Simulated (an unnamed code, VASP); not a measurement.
# WC in VASP and in the unnamed code

```
W C
1.0
     2.89879    0.00000    0.00000
    -1.44939    2.51042    0.00000
     0.00000    0.00000    2.82742
W C
1 1
Cartesian
  0.0000 0.0000 0.0000
  1.4494 0.8368 1.4137
```

Alike in both runs: functional PBEsol; k mesh 14 × 14 × 12; occupations fermi-dirac, width 0.08 eV; no spin polarisation.

The unnamed code relaxed the structure, and its values are those at the end. VASP's run is a single point on that final structure, the one shown.

```csv
,VASP,unnamed code
version,VASP 6.6.1,unnamed code
potentials or method,"VASP PAW PBE potentials, release 64 (W_sv, C_h)","PAW with the unnamed code's default frozen-core files, scalar-relativistic"
plane-wave cutoff (eV),1300,420
valence electrons in the cell,18,18
```

```tsv
	VASP	unnamed code	unnamed code less VASP
pressure (GPa)	1.2	0.0	-1.18
```

VASP's potentials were made for PBE, not for PBEsol. The functional is the same, so the differences come from potentials, cutoffs and numerics.

Neither program's run includes spin-orbit coupling.

How long it took:

- unnamed code: 30 s of wall time on 1 thread of an Arm Neoverse V1, started by `dft run input.yaml --threads 1 --pin off --max-ram 3072MiB --backend cpu --events-out ev --progress --plain --runs-dir out`.

Each time is that of a single run on a host shared with other jobs, which can slow it. The unnamed code's time covers its whole relaxation, of 6 steps. The unnamed code was a development build. These times show the scale of the cost.
